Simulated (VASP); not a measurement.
# NaVS2 (R-3m) in VASP: a series of runs, part 2 of 3

VASP 6.6.1. The steps go on from the part before.

## Step 3: Single point, LDA (13.77 Å³/atom)

This run uses another cell than the first one, of 13.77 Å³/atom.

INCAR

```
PREC     = Accurate       # precision mode
ENCUT    = 520            # plane-wave cutoff, eV
EDIFF    = 1E-7           # SCF threshold, eV
ISMEAR   = -1             # smearing method
SIGMA    = 0.03           # smearing width, eV
LREAL    = False          # projectors in reciprocal space
LASPH    = True           # aspherical terms in the spheres
NELM     = 100            # most SCF steps
ALGO     = Normal         # electronic algorithm
ISIF     = 2              # what is computed and relaxed
LWAVE    = False          # write WAVECAR
LCHARG   = True           # write CHGCAR
GGA      = CA             # functional
LELF     = True           # ELF
LVHAR    = True         
NBANDS   = 24             # bands
```

KPOINTS

```
regular mesh
0
Gamma
  11 11 11
```

POSCAR

```
NaVS2
1.0
    1.6420070644      0.9480132207      5.8962327017
   -1.6420070644      0.9480132207      5.8962327017
    0.0000000000     -1.8960264413      5.8962327017
Na V S
1 1 2
Direct
    0.5000000000      0.5000000000      0.5000000000
    0.0000000000      0.0000000000      0.0000000000
    0.2643788700      0.2643788700      0.2643788700
    0.7356211300      0.7356211300      0.7356211300
```

Potentials or basis: VASP PAW LDA potentials, release 64 (Na_pv, V_sv, S).

Launch:

```
> cat potpaw_LDA.64/Na_pv/POTCAR potpaw_LDA.64/V_sv/POTCAR potpaw_LDA.64/S/POTCAR > POTCAR
> mpirun -np 1 vasp_std > vasp.out
```

OUTCAR:

```text
PREC = Accurate
   ENCUT = 520
   EDIFF = 1E-7
   ISMEAR = -1
   LREAL = False
   LASPH = True
   NELM = 100
   ISIF = 2
   GGA = CA

 ion  position               nearest neighbor table
   1  0.500  0.500  0.500-   3 2.57   3 2.57   4 2.57   4 2.57   3 2.57   4 2.57
   2  0.000  0.000  0.000-   4 2.25   4 2.25   3 2.25   3 2.25   4 2.25   3 2.25
   3  0.264  0.264  0.264-   2 2.25   2 2.25   2 2.25   1 2.57   1 2.57   1 2.57
   4  0.736  0.736  0.736-   2 2.25   2 2.25   2 2.25   1 2.57   1 2.57   1 2.57

  LATTYP: Found a trigonal (rhomboedric) cell.
 ALAT       =     6.1935834812
 COS(alpha) =     0.8594288989

  Lattice vectors:

 A1 = (   1.6420070644,   0.9480132207,   5.8962327017)
 A2 = (  -1.6420070644,   0.9480132207,   5.8962327017)
 A3 = (   0.0000000000,  -1.8960264413,   5.8962327017)

Analysis of symmetry for initial positions (statically):
=====================================================================
 Subroutine PRICEL returns:
 Original cell was already a primitive cell.

 Routine SETGRP: Setting up the symmetry group for a
 trigonal (rhombohedral) supercell.

[... 164 lines left out ...]
  ext. energy  EPLUGINS =         0.00000000
  ---------------------------------------------------
  free energy    TOTEN  =       -24.39858315 eV

  energy without entropy =      -24.39335804  energy(sigma->0) =      -24.39597059

 E-fermi :   8.1907     XC(G=0): -11.5973

 val. band max:        8.1716675012   @ k =   0.1818   0.0909   0.0909
 cond. band min:       8.1936662905   @ k =  -0.3636   0.2727   0.0000
 fundamental gap:      0.0219987893
 Fermi energy:         8.1907176330

 k-point     1 :       0.0000    0.0000    0.0000
  band No.  band energies     occupation
      1     -55.7031      2.00000
      2     -30.1143      2.00000
      3     -30.1143      2.00000
      4     -29.8219      2.00000
      5     -15.8038      2.00000
      6     -15.6750      2.00000
[... 637 lines left out ...]
     23      16.1003      0.00000
     24      16.7131      0.00000

 [... further k-points ...]
[... 5 lines left out ...]
  --------------------------------------------------------------------------------------
  -------------------------------------------------------------------------------------
  Total        5.8466148      5.8466148      9.6480995     -0.0000000      0.0000000      0.0000000
  in kB      170.0982268    170.0982268    280.6965517     -0.0000000      0.0000000      0.0000000
  external PRESSURE =     206.9643351 kB  Pullay stress =       0.0000000 kB

 VOLUME and BASIS-vectors are now :
 -----------------------------------------------------------------------------
  energy-cutoff  :      520.00
  volume of cell :       55.07
      direct lattice vectors                 reciprocal lattice vectors
     1.642007064  0.948013221  5.896232702     0.304505389  0.175806268  0.056533273
    -1.642007064  0.948013221  5.896232702    -0.304505389  0.175806268  0.056533273
     0.000000000 -1.896026441  5.896232702     0.000000000 -0.351612537  0.056533273

 POSITION                                       TOTAL-FORCE (eV/Angst)
 -----------------------------------------------------------------------------------
      0.00000      0.00000      8.84435         0.000000      0.000000      0.000000
      0.00000      0.00000      0.00000        -0.000000      0.000000      0.000000
      0.00000      0.00000      4.67652        -0.000000     -0.000000     -1.879915
      0.00000      0.00000     13.01218        -0.000000      0.000000      1.879915
 -----------------------------------------------------------------------------------
    total drift:                               -0.000000     -0.000000     -0.000000

  FREE ENERGIE OF THE ION-ELECTRON SYSTEM (eV)
  ---------------------------------------------------
  free  energy   TOTEN  =       -24.3985831455 eV

  energy  without entropy=      -24.3933580430  energy(sigma->0) =      -24.39597059
```

stdout:

```text
POSCAR found type information on POSCAR NaV S
 POSCAR found :  3 types and       4 ions
 scaLAPACK will be used
 LDA part: xc-table for (Slater(with rela. corr.)+CA(PZ))
 , standard interpolation
 POSCAR, INCAR and KPOINTS ok, starting setup
 FFT: planning ... GRIDC
 FFT: planning ... GRID_SOFT
 FFT: planning ... GRID
 WAVECAR not read
 entering main loop
```

Wall time 4.1 min (1 thread of Intel Xeon 6975P-C (Granite Rapids), shared host); peak memory 0.38 GiB.

What came out:

```
Free energy            : -24.3986 eV
Pressure               : 20.7 GPa
Largest force          : 1.880 eV/Å
Band gap on the k mesh : zero (bands 16 and 17 overlap by 0.75 eV)
```

Forces in eV/Å, atoms in the order of the input:
```
Na   0.000  0.000  0.000
V    0.000  0.000  0.000
S    0.000  0.000 -1.880
S    0.000  0.000  1.880
```

Stress tensor (GPa, compression positive):
```
17.01  0.00  0.00
 0.00 17.01  0.00
 0.00  0.00 28.07
```

Caveat: the cell stands under pressure; the run has no spin polarisation; forces of over 1 eV/Å act on the atoms, so gaps and moduli don't describe the material at rest. With open d or f shells a metallic result of LDA can be an artefact of self-interaction; +U or a hybrid may open a gap.

## Step 4: Single point, LDA (14.85 Å³/atom)

This run uses another cell than the first one, of 14.85 Å³/atom.

INCAR

```
ALGO = Normal
EDIFF = 1E-6
ENCUT = 520
GGA = CA
ISIF = 2
ISMEAR = -1
LASPH = T
LCHARG = F
LREAL = F
LWAVE = F
NBANDS = 24
NELM = 100
PREC = Accurate
SIGMA = 0.03
```

KPOINTS

```
k-points
0
Gamma
  11 11 11
```

POSCAR

```
NaVS2
1.0
    1.6841280448      0.9723317800      6.0474836354
   -1.6841280448      0.9723317800      6.0474836354
    0.0000000000     -1.9446635600      6.0474836354
Na V S
1 1 2
Direct
    0.5000000000      0.5000000000      0.5000000000
    0.0000000000      0.0000000000      0.0000000000
    0.2643788700      0.2643788700      0.2643788700
    0.7356211300      0.7356211300      0.7356211300
```

Potentials or basis: VASP PAW LDA potentials, release 64 (Na_pv, V_sv, S).

Launch:

```
> cat potpaw_LDA.64/Na_pv/POTCAR potpaw_LDA.64/V_sv/POTCAR potpaw_LDA.64/S/POTCAR > POTCAR
> mpirun -np 1 vasp_std > vasp.out
```

OUTCAR:

```text
EDIFF = 1E-6
   ENCUT = 520
   GGA = CA
   ISIF = 2
   ISMEAR = -1
   LASPH = T
   LREAL = F
   NELM = 100
   PREC = Accurate

 ion  position               nearest neighbor table
   1  0.500  0.500  0.500-   3 2.63   4 2.63   3 2.63   3 2.63   4 2.63   4 2.63
   2  0.000  0.000  0.000-   4 2.31   3 2.31   4 2.31   4 2.31   3 2.31   3 2.31
   3  0.264  0.264  0.264-   2 2.31   2 2.31   2 2.31   1 2.63   1 2.63   1 2.63
   4  0.736  0.736  0.736-   2 2.31   2 2.31   2 2.31   1 2.63   1 2.63   1 2.63

  LATTYP: Found a trigonal (rhomboedric) cell.
 ALAT       =     6.3524620961
 COS(alpha) =     0.8594288989

  Lattice vectors:

 A1 = (   1.6841280448,   0.9723317800,   6.0474836354)
 A2 = (  -1.6841280448,   0.9723317800,   6.0474836354)
 A3 = (   0.0000000000,  -1.9446635600,   6.0474836354)

Analysis of symmetry for initial positions (statically):
=====================================================================
 Subroutine PRICEL returns:
 Original cell was already a primitive cell.

[... 165 lines left out ...]
  ---------------------------------------------------
  ext. energy  EPLUGINS =         0.00000000
  ---------------------------------------------------
  free energy    TOTEN  =       -24.78800710 eV

  energy without entropy =      -24.78260023  energy(sigma->0) =      -24.78530367

 E-fermi :   7.3114     XC(G=0): -11.2235

 val. band max:        7.2965095698   @ k =  -0.2727   0.3636   0.0909
 cond. band min:       7.3225538471   @ k =  -0.4545   0.2727   0.0000
 fundamental gap:      0.0260442773
 Fermi energy:         7.3113765726

 k-point     1 :       0.0000    0.0000    0.0000
  band No.  band energies     occupation
      1     -56.6775      2.00000
      2     -31.0622      2.00000
      3     -31.0622      2.00000
      4     -30.7748      2.00000
      5     -16.6466      2.00000
      6     -16.5584      2.00000
[... 637 lines left out ...]
     23      14.8684      0.00000
     24      15.5758      0.00000

 [... further k-points ...]
[... 5 lines left out ...]
  --------------------------------------------------------------------------------------
  -------------------------------------------------------------------------------------
  Total        1.9676840      1.9676840      5.5717291      0.0000000     -0.0000000      0.0000000
  in kB       53.0579407     53.0579407    150.2398128      0.0000000     -0.0000000      0.0000000
  external PRESSURE =      85.4518981 kB  Pullay stress =       0.0000000 kB

 VOLUME and BASIS-vectors are now :
 -----------------------------------------------------------------------------
  energy-cutoff  :      520.00
  volume of cell :       59.42
      direct lattice vectors                 reciprocal lattice vectors
     1.684128045  0.972331780  6.047483635     0.296889540  0.171409256  0.055119344
    -1.684128045  0.972331780  6.047483635    -0.296889540  0.171409256  0.055119344
     0.000000000 -1.944663560  6.047483635     0.000000000 -0.342818511  0.055119344

 POSITION                                       TOTAL-FORCE (eV/Angst)
 -----------------------------------------------------------------------------------
      0.00000      0.00000      9.07123        -0.000000      0.000000      0.000000
      0.00000      0.00000      0.00000         0.000000      0.000000     -0.000000
      0.00000      0.00000      4.79648        -0.000000      0.000000     -1.053635
      0.00000      0.00000     13.34597        -0.000000     -0.000000      1.053635
 -----------------------------------------------------------------------------------
    total drift:                               -0.000000     -0.000000     -0.000000

  FREE ENERGIE OF THE ION-ELECTRON SYSTEM (eV)
  ---------------------------------------------------
  free  energy   TOTEN  =       -24.7880071010 eV

  energy  without entropy=      -24.7826002298  energy(sigma->0) =      -24.78530367
```

OSZICAR:

```text
N       E                     dE             d eps       ncg     rms          rms(c)
DAV:   1     0.314650773511E+03    0.31465E+03   -0.15825E+04  7008   0.147E+03
DAV:   2    -0.576999792614E+01   -0.32042E+03   -0.30314E+03  7320   0.423E+02
DAV:   3    -0.274896982364E+02   -0.21720E+02   -0.21114E+02  8904   0.106E+02
DAV:   4    -0.280258677687E+02   -0.53617E+00   -0.53479E+00  8280   0.173E+01
DAV:   5    -0.280396027692E+02   -0.13735E-01   -0.13732E-01  9368   0.276E+00    0.244E+01
DAV:   6    -0.269571218687E+02    0.10825E+01   -0.17017E+01  7264   0.420E+01    0.154E+01
DAV:   7    -0.253576076307E+02    0.15995E+01   -0.13744E+01  7912   0.405E+01    0.108E+01
DAV:   8    -0.248035963695E+02    0.55401E+00   -0.11222E+00  7424   0.105E+01    0.155E+00
DAV:   9    -0.247898151435E+02    0.13781E-01   -0.10531E-01  9024   0.234E+00    0.503E-01
DAV:  10    -0.247881844985E+02    0.16306E-02   -0.74620E-03  7832   0.738E-01    0.202E-01
DAV:  11    -0.247880233366E+02    0.16116E-03   -0.68060E-04  9704   0.211E-01    0.977E-02
DAV:  12    -0.247880301541E+02   -0.68175E-05   -0.64273E-05  7848   0.548E-02    0.418E-02
DAV:  13    -0.247880071640E+02    0.22990E-04   -0.61102E-05  8416   0.840E-02    0.291E-02
DAV:  14    -0.247880071010E+02    0.62985E-07   -0.76241E-06  8208   0.277E-02
   1 F= -.24788007E+02 E0= -.24785304E+02  d E =-.540687E-02
```

stdout:

```text
POSCAR found type information on POSCAR NaV S
 POSCAR found :  3 types and       4 ions
 scaLAPACK will be used
 LDA part: xc-table for (Slater(with rela. corr.)+CA(PZ))
 , standard interpolation
 POSCAR, INCAR and KPOINTS ok, starting setup
 FFT: planning ... GRIDC
 FFT: planning ... GRID_SOFT
 FFT: planning ... GRID
 WAVECAR not read
 entering main loop
```

Run time: 3.2 min. Hardware: 1 thread of Intel Xeon 6975P-C (Granite Rapids), shared host; peak memory 0.39 GiB.

Results:

| Item | Value |
| --- | --- |
| Free energy | -24.7880 eV |
| Pressure | 8.5 GPa |
| Largest force | 1.054 eV/Å |
| Band gap on the k mesh | zero (bands 16 and 17 overlap by 0.65 eV) |

Forces on the atoms (eV/Å):
```
Na   0.000  0.000  0.000
V    0.000  0.000  0.000
S    0.000  0.000 -1.054
S    0.000  0.000  1.054
```

Stress tensor (GPa, compression positive):
```
 5.31  0.00  0.00
 0.00  5.31  0.00
 0.00  0.00 15.02
```

Caveat: the cell stands under pressure; the run has no spin polarisation; forces of over 1 eV/Å act on the atoms, so gaps and moduli don't describe the material at rest. With open d or f shells a metallic result of LDA can be an artefact of self-interaction; +U or a hybrid may open a gap.

[end of part 2 of 3]
